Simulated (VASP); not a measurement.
Wanted: the native input for a VASP 6.6.1 run.

* Task: single point
* Functional: PBE
* Dispersion: D3(BJ)
* Potentials or basis: VASP PAW PBE potentials, release 64 (Si, H, C, O)
* Cutoff: 520 eV
* k mesh: 1 × 1 × 1
* Occupations: fermi-dirac, width 0.05 eV
* Spin: no spin polarisation
* Dipole correction: no
* Further INCAR settings: ALGO = Normal; EDIFF = 1e-06; NBANDS = 54

The structure of SiH4CO2 lies in POSCAR:

```
SiH4CO2
1.0
    8.5095620000      0.0000000000      0.0000000000
    0.0000000000      8.5095620000      0.0000000000
    0.0000000000      0.0000000000      8.5095620000
Si H C O
3 12 3 6
Direct
    0.1833466869      0.6622432506      0.7418125633
    0.0119160070      0.0144543280      0.0337972742
    0.3150573437      0.2919656734      0.4229124836
    0.2633978106      0.7332339784      0.5983974263
    0.0771720096      0.7941301797      0.8099359285
    0.0892407858      0.5204968246      0.7009643975
    0.3152101130      0.6078808757      0.8688461286
    0.0989240104      0.0543623749     -0.1090890459
    0.0912267870     -0.1371750978      0.1032603088
    0.0321990721      0.1605488038      0.1349188125
   -0.1589976076     -0.0140782804      0.0062400391
    0.4704237421      0.2478505944      0.4943497679
    0.2514230462      0.4579319124      0.4856301652
    0.3159974626      0.3172431202      0.2473805350
    0.2135245034      0.1447900609      0.4785322676
    0.7546216832      0.4993323981      0.0561368493
    0.5088863563      0.9517881179      0.0602028636
    0.8081967086     -0.0097889880      0.4389650137
    0.6744412932      0.4699301797      0.1650261200
    0.8522295272      0.5188163621     -0.0404251124
    0.4268257285      1.0646611424      0.0571827316
    0.5526958967      0.8204417572      0.0854568073
    0.8779535304     -0.0619655865      0.5464793605
    0.7622366463      0.0034196825      0.3062789836
```

These files were run (other wordings do the same):

INCAR

```
PREC = Accurate ; ENCUT = 520
EDIFF = 1E-6 ; ISMEAR = -1
SIGMA = 0.05 ; LREAL = F
LASPH = T ; NELM = 120
ALGO = Normal ; ISIF = 2
LWAVE = F ; LCHARG = F
GGA = PE ; IVDW = 12
NBANDS = 54 ; GGA_COMPAT = F
```

KPOINTS

```
regular mesh
0
Gamma
  1 1 1
```

Potentials or basis: VASP PAW PBE potentials, release 64 (Si, H, C, O).

Run with:

```console
$ cat potpaw_PBE.64/Si/POTCAR potpaw_PBE.64/H/POTCAR potpaw_PBE.64/C/POTCAR potpaw_PBE.64/O/POTCAR > POTCAR
$ mpirun -np 1 vasp_gam > vasp.out
```

Results of the run:

```yaml
Pressure: -1.6 GPa
Largest_force: 3.346 eV/Å
Dispersion_energy_per_atom: -0.032 eV
```

Caveat: the k points lie up to 0.74 Å⁻¹ apart; the atoms stand as in a frame of molecular dynamics.

Run time: 95 s on 1 thread of Intel(R) Xeon(R) Processor (Emerald Rapids) (shared host), peak memory 0.56 GiB.
